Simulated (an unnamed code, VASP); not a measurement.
# One calculation of P, two programs

```xyz
4
Lattice="3.2900 0.0000 0.0000 0.0000 4.6329 0.0000 0.0000 0.0000 28.0000" Properties=species:S:1:pos:R:3 pbc="T T T"
P     0.0000    0.4233    7.0079
P     1.6450    1.8931    7.0079
P     1.6450    2.7397    9.0921
P     0.0000    4.2096    9.0921
```

Alike in both runs: functional r2SCAN; k mesh 10 × 8 × 1; occupations gaussian, width 0.03 eV; no spin polarisation.

The unnamed code relaxed the structure, and its values are those at the end. VASP's run is a single point on that final structure, the one shown.

|  | VASP | unnamed code |
| --- | --- | --- |
| version | VASP 6.6.1 | unnamed code |
| potentials or method | VASP PAW PBE potentials, release 64 (P) | scalar-relativistic, plane waves, PAW |
| plane-wave cutoff (eV) | 440 | 500 |
| valence electrons in the cell | 20 | 20 |

```tsv
	VASP	unnamed code	unnamed code less VASP
gap on the k mesh at the Fermi level (eV)	1.11	1.09	-0.028
least direct gap on the mesh (eV)	1.11	1.09	-0.028
rms of the force components (eV/Å)	0.058	0.001	-0.0574
```

VASP's potentials were made for PBE, not for r2SCAN. The unnamed code's warnings: slab cell height set.

Run times:

- unnamed code: 73 s of wall time on 4 threads of an Arm Neoverse V1, started by `dft run input.yaml --threads 4 --pin off --max-ram 10240MiB --backend cpu --events-out ev --progress --plain --runs-dir out`.

Each run was timed once on a host shared with other jobs, which can slow it. The unnamed code's time covers its whole relaxation, of 6 steps. The unnamed code was a development build. These times show the scale of the cost.
